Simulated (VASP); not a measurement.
# SnO (Pmn2_1) in VASP: single point with LDA

Aim: the single point of SnO with LDA.

All numbers are computed with VASP 6.6.1; they aren't measurements. Logs are shortened: lines on timing, memory, paths and dates and some standing lists are left out, and cuts for length are marked.

### 1 The cell of the first run

The structure is orthorhombic, space group Pmn2_1 (No. 31). Conventional cell: a = 3.355 Å, b = 5.674 Å, c = 4.222 Å, α = 90.00°, β = 90.00°, γ = 90.00°. Sn (site symmetry m) has 3 O at 2.15 to 2.16 Å within 2.8 Å. Within 2.8 Å of O (site symmetry m) lie 3 Sn at 2.15 to 2.16 Å.

### 2 Single point, LDA

The input, INCAR:

```
SYSTEM = SnO
ALGO     = Normal         ! electronic algorithm
EDIFF    = 1E-6           ! SCF threshold, eV
ENCUT    = 520            ! plane-wave cutoff, eV
GGA      = CA             ! functional
ISIF     = 2              ! what is computed and relaxed
ISMEAR   = 0              ! smearing method
LASPH    = .True.         ! aspherical terms in the spheres
LCHARG   = .False.        ! write CHGCAR
LREAL    = .False.        ! projectors in reciprocal space
LWAVE    = .False.        ! write WAVECAR
NBANDS   = 50             ! bands
NELM     = 100            ! most SCF steps
PREC     = Accurate       ! precision mode
SIGMA    = 0.05           ! smearing width, eV
```

The input, KPOINTS:

```
k-points
0
Gamma
  6 8 3
  0 0 0
```

The input, POSCAR:

```
SnO
1.0
    0.0000000000      0.0000000000     -4.2219700000
   -3.3550050000      0.0000000000      0.0000000000
    0.0000000000     11.3482080000      0.0000000000
Sn O
4 4
Direct
    0.4868560000      0.0000000000      0.1159545000
    0.4868560000      0.0000000000      0.6159545000
    0.9868560000      0.5000000000      0.3840455000
    0.9868560000      0.5000000000      0.8840455000
    0.2631430000      0.0000000000      0.4456250000
    0.2631430000      0.0000000000      0.9456250000
    0.7631430000      0.5000000000      0.0543750000
    0.7631430000      0.5000000000      0.5543750000
```

Potentials or basis: VASP PAW LDA potentials, release 64 (Sn_d, O).

Command:

```bash
$ cat potpaw_LDA.64/Sn_d/POTCAR potpaw_LDA.64/O/POTCAR > POTCAR
$ mpirun -np 1 vasp_std > vasp.out
```

OUTCAR:

```text
SYSTEM = SnO
   EDIFF = 1E-6
   ENCUT = 520
   GGA = CA
   ISIF = 2
   ISMEAR = 0
   LASPH = .True.
   LREAL = .False.
   NELM = 100
   PREC = Accurate

 ion  position               nearest neighbor table
   1  0.487  0.000  0.116-   6 2.15   7 2.16   7 2.16
   2  0.487  0.000  0.616-   5 2.15   8 2.16   8 2.16
   3  0.987  0.500  0.384-   8 2.15   5 2.16   5 2.16
   4  0.987  0.500  0.884-   7 2.15   6 2.16   6 2.16
   5  0.263  0.000  0.446-   2 2.15   3 2.16   3 2.16
   6  0.263  0.000  0.946-   1 2.15   4 2.16   4 2.16
   7  0.763  0.500  0.054-   4 2.15   1 2.16   1 2.16
   8  0.763  0.500  0.554-   3 2.15   2 2.16   2 2.16

  LATTYP: Found a simple orthorhombic cell.
 ALAT       =     3.3550050000
 B/A-ratio  =     1.2584094510
 C/A-ratio  =     3.3824712631

  Lattice vectors:

 A1 = (   3.3550050000,   0.0000000000,   0.0000000000)
 A2 = (   0.0000000000,   0.0000000000,  -4.2219700000)
 A3 = (   0.0000000000,  11.3482080000,   0.0000000000)

Analysis of symmetry for initial positions (statically):
=====================================================================
 Subroutine PRICEL returns following result:

  LATTYP: Found a simple orthorhombic cell.
 ALAT       =     3.3550050000
 B/A-ratio  =     1.2584094510
 C/A-ratio  =     1.6912356315

  Lattice vectors:

 A1 = (   3.3550050000,   0.0000000000,   0.0000000000)
 A2 = (   0.0000000000,   0.0000000000,  -4.2219700000)
 A3 = (   0.0000000000,   5.6741040000,   0.0000000000)

   2 primitive cells build up your supercell.

 Routine SETGRP: Setting up the symmetry group for a
 simple orthorhombic supercell.

 Subroutine GETGRP returns: Found  4 space group operations
 (whereof  2 operations were pure point group operations)
 out of a pool of  8 trial point group operations.

The static configuration has the point symmetry C_1h.
 The point group associated with its full space group is C_2v.

Analysis of symmetry for dynamics (positions and initial velocities):
=====================================================================
 Subroutine PRICEL returns following result:

  LATTYP: Found a simple orthorhombic cell.
 ALAT       =     3.3550050000
 B/A-ratio  =     1.2584094510
 C/A-ratio  =     1.6912356315

  Lattice vectors:

 A1 = (   3.3550050000,   0.0000000000,   0.0000000000)
 A2 = (   0.0000000000,   0.0000000000,  -4.2219700000)
 A3 = (   0.0000000000,   5.6741040000,   0.0000000000)

   2 primitive cells build up your supercell.

 Routine SETGRP: Setting up the symmetry group for a
 simple orthorhombic supercell.

 Subroutine GETGRP returns: Found  4 space group operations
 (whereof  2 operations were pure point group operations)
 out of a pool of  8 trial point group operations.

The dynamic configuration has the point symmetry C_1h.
 The point group associated with its full space group is C_2v.

 Subroutine INISYM returns: Found  4 space group operations
 (whereof  2 operations are pure point group operations),
 and found     2 'primitive' translations

----------------------------------------------------------------------------------------

                                     Primitive cell

  volume of cell :      80.3722

  direct lattice vectors                    reciprocal lattice vectors
     3.355005000  0.000000000  0.000000000     0.298062149  0.000000000  0.000000000
     0.000000000  0.000000000 -4.221970000     0.000000000  0.000000000 -0.236856254
     0.000000000  5.674104000  0.000000000     0.000000000  0.176239279  0.000000000

  length of vectors
     3.355005000  4.221970000  5.674104000     0.298062149  0.236856254  0.176239279

  position of ions in fractional coordinates (direct lattice)
     0.000000000  0.486856000  0.231909000
     0.500000000  0.986856000  0.768091000
     0.000000000  0.263143000  0.891250000
     0.500000000  0.763143000  0.108750000

  ion indices of the primitive-cell ions
   primitive index   ion index
                 1           1
                 2           4
                 3           6
                 4           7

----------------------------------------------------------------------------------------

 KPOINTS: k-points

Automatic generation of k-mesh.
 Grid dimensions read from file:
 generate k-points for:    6    8    3

 Generating k-lattice:

  Cartesian coordinates                     Fractional coordinates (reciprocal lattice)
     0.000000000  0.000000000 -0.039476042     0.166666667  0.000000000  0.000000000
    -0.037257769  0.000000000  0.000000000     0.000000000  0.125000000  0.000000000
     0.000000000  0.029373213  0.000000000     0.000000000  0.000000000  0.333333333

  Length of vectors
     0.039476042  0.037257769  0.029373213

  Shift w.r.t. Gamma in fractional coordinates (k-lattice)
     0.000000000  0.000000000  0.000000000

 Subroutine IBZKPT returns following result:
 ===========================================

 Found     40 irreducible k-points:

 Following reciprocal coordinates:
            Coordinates               Weight
  0.000000  0.000000  0.000000      1.000000
  0.166667  0.000000  0.000000      2.000000
  0.333333  0.000000  0.000000      2.000000
  0.500000  0.000000  0.000000      1.000000
  0.000000  0.125000  0.000000      2.000000
  0.166667  0.125000  0.000000      4.000000
[... 16 lines left out ...]
  0.333333  0.000000  0.333333      4.000000
  0.500000  0.000000  0.333333      2.000000
 [... further k-points ...]
   k-points           NKPTS =     40   k-points in BZ     NKDIM =     40   number of bands    NBANDS=     50
   number of dos      NEDOS =    301   number of ions     NIONS =      8
   total plane-waves  NPLWV =  75264
   dimension x,y,z NGX =    32 NGY =   28 NGZ =   84
   dimension x,y,z NGXF=    64 NGYF=   56 NGZF=  168
   ions per type =               4   4
   NGX,Y,Z   is equivalent  to a cutoff of  12.60, 13.87, 12.31 a.u.
   NGXF,Y,Z  is equivalent  to a cutoff of  25.20, 27.75, 24.61 a.u.
 SYSTEM =  SnO
   PREC   = accura    normal or accurate (medium, high low for compatibility)
   ISTART =      0    job   : 0-new  1-cont  2-samecut
   ICHARG =      2    charge: 1-file 2-atom 10-const
   ISPIN  =      1    spin polarized calculation?
   LNONCOLLINEAR =      F non collinear calculations
   LSORBIT =      F    spin-orbit coupling
   LASPH  =      T    aspherical Exc in radial PAW
   ENCUT  =  520.0 eV  38.22 Ry    6.18 a.u.   7.85  6.24 21.10*2*pi/ulx,y,z
   NELM   =    100;   NELMIN=  2; NELMDL= -5     # of ELM steps
   EDIFF  = 0.1E-05   stopping-criterion for ELM
   LREAL  =      F    real-space projection
   EDIFFG = 0.1E-04   stopping-criterion for IOM
   NSW    =      0    number of steps for IOM
   IBRION =     -1    ionic relax: 0-MD 1-quasi-New 2-CG
   NFREE  =      0    steps in history (QN), initial steepest desc. (CG)
   ISIF   =      2    stress and relaxation
   ISYM   =      2    0-nonsym 1-usesym 2-fastsym
   POTIM  = 0.5000    time-step for ionic-motion
   TEBEG  =    0.0;   TEEND  =   0.0 temperature during run
   PSTRESS=    0.0 pullay stress
   NELECT =      80.0000    total number of electrons
   NUPDOWN=      -1.0000    fix difference up-down
   EMIN   =  10.00;   EMAX   =-10.00  energy-range for DOS
   EFERMI =   0.00;   METHOD = LEGACY
   ISMEAR =     0;   SIGMA  =   0.05  broadening in eV -4-tet -1-fermi 0-gaus
   EFERMI_NEDOS =   21; number of points for ismear=-14 and -15
   IALGO  =     38    algorithm
   IMIX   =      4    mixing-type and parameters
     AMIX     =   0.40;   BMIX     =  1.00
     AMIX_MAG =   1.60;   BMIX_MAG =  1.00
  volume/ion in A,a.u.               =      20.09       135.59
  Fermi-wavevector in a.u.,A,eV,Ry     =   1.297357  2.451650 22.900458  1.683136
  Thomas-Fermi vector in A             =   2.428755
   LORBIT       =      0    0 simple, 1 ext, 2 COOP (PROOUT), +10 PAW based schemes
   GGA     = CA    functional components
   LHFCALC =     F    Hartree Fock is set to
   AEXX    =    0.0000 exact exchange contribution
   IVDW    =     0    specifies the selected vdW correction
   LEPSILON=     F    determine dielectric tensor
   LRPA    =     F    only Hartree local field effects (RPA)
 non-spin polarized calculation
 Gauss-broadening in eV      SIGMA  =   0.05
  energy-cutoff  :      520.00
  volume of cell :      160.74
 maximum number of plane-waves:      4356
 NGX is ok and might be reduce to    32

 number of electron      79.9999984 magnetization

 Free energy of the ion-electron system (eV)
  ---------------------------------------------------
  ext. energy  EPLUGINS =         0.00000000
  ---------------------------------------------------
  free energy    TOTEN  =       -50.36428512 eV

  energy without entropy =      -50.36428512  energy(sigma->0) =      -50.36428512

 E-fermi :   4.7709     XC(G=0):  -9.9654

 val. band max:        4.5245693616   @ k =   0.0000   0.0000   0.0000
 cond. band min:       5.8779117453   @ k =   0.0000   0.3750   0.0000
 fundamental gap:      1.3533423837
 Fermi energy:         4.7708734631

 k-point     1 :       0.0000    0.0000    0.0000
  band No.  band energies     occupation
      1     -16.5522      2.00000
      2     -16.5440      2.00000
      3     -16.2501      2.00000
      4     -16.2457      2.00000
      5     -16.1594      2.00000
      6     -16.1523      2.00000
[... 42 lines left out ...]
     49      11.3370      0.00000
     50      12.4629      0.00000

 k-point     2 :       0.1667    0.0000    0.0000
  band No.  band energies     occupation
      1     -16.5365      2.00000
      2     -16.5296      2.00000
      3     -16.2720      2.00000
      4     -16.2678      2.00000
      5     -16.1544      2.00000
      6     -16.1483      2.00000
[... 42 lines left out ...]
     49      11.4221      0.00000
     50      12.4112      0.00000

 k-point     3 :       0.3333    0.0000    0.0000
  band No.  band energies     occupation
      1     -16.4901      2.00000
      2     -16.4865      2.00000
      3     -16.3364      2.00000
      4     -16.3333      2.00000
      5     -16.1424      2.00000
      6     -16.1395      2.00000
[... 1102 lines left out ...]
     49      11.8108      0.00000
     50      12.0613      0.00000

 k-point    24 :       0.5000    0.0000    0.3333
  band No.  band energies     occupation
      1     -16.4178      2.00000
      2     -16.4178      2.00000
      3     -16.4177      2.00000
      4     -16.4177      2.00000
      5     -16.1297      2.00000
      6     -16.1297      2.00000
[... 42 lines left out ...]
     49      12.2998      0.00000
     50      12.3091      0.00000

 [... further k-points ...]
[... 5 lines left out ...]
  --------------------------------------------------------------------------------------
  -------------------------------------------------------------------------------------
  Total       -6.1127889     -4.8660736     -4.6345074      0.0000000      0.0000000      0.0000000
  in kB      -60.9276429    -48.5013310    -46.1932540      0.0000000      0.0000000      0.0000000
  external PRESSURE =     -51.8740760 kB  Pullay stress =       0.0000000 kB

 VOLUME and BASIS-vectors are now :
 -----------------------------------------------------------------------------
  energy-cutoff  :      520.00
  volume of cell :      160.74
      direct lattice vectors                 reciprocal lattice vectors
     0.000000000  0.000000000 -4.221970000     0.000000000  0.000000000 -0.236856254
    -3.355005000  0.000000000  0.000000000    -0.298062149  0.000000000  0.000000000
     0.000000000 11.348208000  0.000000000     0.000000000  0.088119640  0.000000000

 POSITION                                       TOTAL-FORCE (eV/Angst)
 -----------------------------------------------------------------------------------
      0.00000      1.31588     -2.05549         0.000000     -0.616837     -0.191600
      0.00000      6.98998     -2.05549        -0.000000     -0.616837     -0.191600
     -1.67750      4.35823     -4.16648        -0.000000      0.616837     -0.191600
     -1.67750     10.03233     -4.16648         0.000000      0.616837     -0.191600
      0.00000      5.05705     -1.11098         0.000000      0.177370      0.191600
      0.00000     10.73115     -1.11098         0.000000      0.177370      0.191600
     -1.67750      0.61706     -3.22197         0.000000     -0.177370      0.191600
     -1.67750      6.29116     -3.22197         0.000000     -0.177370      0.191600
 -----------------------------------------------------------------------------------
    total drift:                               -0.000000     -0.000005     -0.000611

  FREE ENERGIE OF THE ION-ELECTRON SYSTEM (eV)
  ---------------------------------------------------
  free  energy   TOTEN  =       -50.3642851159 eV

  energy  without entropy=      -50.3642851159  energy(sigma->0) =      -50.36428512
```

Wall time 6.5 min (1 thread of Intel Xeon 8481C, shared host); peak memory 0.36 GiB.

What came out:

```yaml
Free_energy: -50.3643 eV
Pressure: -5.2 GPa
Largest_force: 0.646 eV/Å
Band_gap_on_the_k_mesh: 1.35 eV
```

Forces on the atoms (eV/Å):
```
Sn   0.000 -0.617 -0.192
Sn   0.000 -0.617 -0.192
Sn   0.000  0.617 -0.192
Sn   0.000  0.617 -0.192
O    0.000  0.177  0.192
O    0.000  0.177  0.192
O    0.000 -0.177  0.192
O    0.000 -0.177  0.192
```

Caveat: the cell stands under tension; spin-orbit coupling is left out, which moves the levels of the heavy elements.
